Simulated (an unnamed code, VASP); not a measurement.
# BeGa3: VASP beside the unnamed code

```
CELL_PARAMETERS angstrom
3.98475 0.00000 0.00000
0.00000 3.98475 0.00000
0.00000 0.00000 3.97500
ATOMIC_POSITIONS crystal
Be 0.00000 0.00000 0.00000
Ga 0.00000 0.50000 0.50000
Ga 0.50000 0.00000 0.50000
Ga 0.50000 0.50000 0.00000
```

Alike in both runs: functional PBE; k mesh 12 × 12 × 12; occupations gaussian, width 0.1 eV; no spin polarisation.

The unnamed code relaxed the structure, and its values are those at the end. VASP's run is a single point on that final structure, the one shown.

```csv
,VASP,unnamed code
version,VASP 6.6.1,unnamed code
potentials or method,"VASP PAW PBE potentials, release 64 (Be, Ga_d)","scalar-relativistic, plane waves, PAW"
plane-wave cutoff (eV),520,420
valence electrons in the cell,41,41
```

|  | VASP | unnamed code | unnamed code less VASP |
| --- | --- | --- | --- |
| gap on the k mesh at the Fermi level (eV) | none | none | - |
| pressure (GPa) | 0.2 | 0.0 | -0.14 |

A gap of «none» marks a metal or a gap that the smearing closes.

Time and hardware:

- unnamed code: 104 s of wall time on 1 thread of an AMD EPYC 7B13 (Zen 3), started by `dft run input.yaml --threads 1 --pin off --max-ram 2560MiB --backend cpu --events-out ev --progress --plain --runs-dir out`.

Each time is that of a single run on a host shared with other jobs, which can slow it. The unnamed code's time covers its whole relaxation, of 8 steps. The unnamed code was a development build. These times show the scale of the cost.
